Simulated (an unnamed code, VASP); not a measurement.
**Two plane-wave programs on BiTe**

POSCAR

```
BiTe
1.0
    0.0000000000      3.2350000000      3.2350000000
    3.2350000000      0.0000000000      3.2350000000
    3.2350000000      3.2350000000      0.0000000000
Bi Te
1 1
Direct
    0.0000000000      0.0000000000      0.0000000000
    0.5000000000      0.5000000000      0.5000000000
```

Contents of INCAR.step1:

```
  PREC = Accurate
  ENCUT = 520
  EDIFF = 1E-5
  ISMEAR = -1
  SIGMA = 0.05
  LREAL = False
  LASPH = True
  NELM = 100
  ALGO = Normal
  ISIF = 2
  LWAVE = True
  LCHARG = False
  NBANDS = 18
  GGA = PE
  KPAR = 4
```

Contents of INCAR.step2:

```
  PREC = Accurate
  ENCUT = 520
  EDIFF = 1E-7
  ISMEAR = -1
  SIGMA = 0.05
  LREAL = False
  LASPH = True
  NELM = 100
  ALGO = Normal
  ISIF = 2
  LWAVE = False
  LCHARG = False
  GGA = PE
  LHFCALC = True
  AEXX = 0.25
  PRECFOCK = Normal
  NBANDS = 18
  ISTART = 1
  KPAR = 4
```

File KPOINTS:

```
regular mesh
0
Gamma
  6 6 6
```

Contents of input:

```
crystal:
  lattice:
    - [0.0, 3.235, 3.235]
    - [3.235, 0.0, 3.235]
    - [3.235, 3.235, 0.0]
  atoms:
    - { symbol: Bi, position: [0.0, 0.0, 0.0] }
    - { symbol: Te, position: [0.5, 0.5, 0.5] }
hamiltonian:
  xc: pbe0
  pseudopotentials: { kind: paw }
kpoints:
  mp_grid: { grid: [6, 6, 6] }
scf:
  occupations: { method: fermi_dirac, width: 0.05 }
output:
  forces: true
  stress: true
  eigenvalues: true
```

Alike in both runs: task single point; functional PBE0; k mesh 6 × 6 × 6; occupations fermi-dirac, width 0.05 eV; no spin polarisation.

```csv
,VASP,unnamed code
version,VASP 6.6.1,unnamed code
potentials or method,"VASP PAW PBE potentials, release 64 (Bi_d, Te)",unnamed-code PAW
plane-wave cutoff (eV),520,420
valence electrons in the cell,21,31
```

VASP gave:

* gap on the k mesh at the Fermi level (eV): none
* pressure (GPa): -0.9

Question: Estimate the unnamed code's values.

Answer: gap on the k mesh at the Fermi level (eV): none; pressure (GPa): -0.6.

A gap of «none» marks a metal or a gap that the smearing closes. VASP's potentials hold 21 valence electrons a cell and the unnamed code's 31, so a difference there can come from the potentials and not from the codes.

Spin-orbit coupling is off throughout.

Time and hardware:

|  | VASP | unnamed code |
| --- | --- | --- |
| wall time | not given | 66 s |
| run on | 4 cores (one MPI rank each) | 2 threads |
| processor | Intel Xeon Platinum 8259CL (Skylake/Cascade Lake) | AMD EPYC 7R13 (Zen 3) |
| GPUs | none | 1 NVIDIA H100 GPU |
| launch command | `mpirun -np 4 vasp_std > vasp.out` | not recorded |

Each time is that of a single run on a host shared with other jobs, which can slow it. A run may also have computed things that aren't shown. The unnamed code was a development build. These times show the scale of the cost.
